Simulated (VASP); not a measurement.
Set up this calculation in VASP 6.6.1, as the native input.

| Property | Result |
| --- | --- |
| Task | single point |
| Functional | PBE |
| Potentials or basis | VASP PAW PBE potentials, release 64 (Tm_3, F), 4f in core |
| Cutoff | 600 eV |
| k mesh | 4 × 4 × 4 |
| Occupations | gaussian, width 0.1 eV |
| Spin | no spin polarisation |
| Dipole correction | no |
| Further INCAR settings | ALGO = Normal; EDIFF = 1e-06; NBANDS = 25 |

The structure of Tm3F lies in POSCAR:

```
Tm3F
1.0
    0.0000000000      3.4885238000      3.4885238000
    3.4885238000      0.0000000000      3.4885238000
    3.4885238000      3.4885238000      0.0000000000
Tm F
3 1
Direct
    0.2500000000      0.2500000000      0.2500000000
    0.7500000000      0.7500000000      0.7500000000
    0.0000000000      0.0000000000      0.0000000000
    0.5000000000      0.5000000000      0.5000000000
```

The cell was generated, and may not be a known phase.

The input as run:

INCAR

```
PREC = Accurate ; ENCUT = 600
EDIFF = 1E-6 ; ISMEAR = 0
SIGMA = 0.1 ; LREAL = F
LASPH = T ; NELM = 200
ALGO = Normal ; ISIF = 2
LWAVE = F ; LCHARG = F
GGA = PE ; NBANDS = 25
GGA_COMPAT = F ; LMAXMIX = 6
```

KPOINTS

```
Automatic mesh
0
Gamma
  4 4 4
```

Potentials or basis: VASP PAW PBE potentials, release 64 (Tm_3, F), 4f in core.

Run with:

```sh
$ cat potpaw_PBE.64/Tm_3/POTCAR potpaw_PBE.64/F/POTCAR > POTCAR
$ mpirun -np 1 vasp_std > vasp.out
```

It gave:

```yaml
Pressure: 11.4 GPa
Band_gap_on_the_k_mesh: zero (bands 17 and 18 overlap by 1.17 eV)
```

Caveat: the k points lie up to 0.39 Å⁻¹ apart, too coarse for converged energies and pressures of a metal; spin-orbit coupling is left out, which moves the levels of the heavy elements; the 4f electrons are frozen in the core, so they carry no moment and show no levels; the run has no spin polarisation.

Wall time 21 s on 1 thread of Intel(R) Xeon(R) 6975P-C (Granite Rapids) (shared host), peak memory 0.23 GiB.
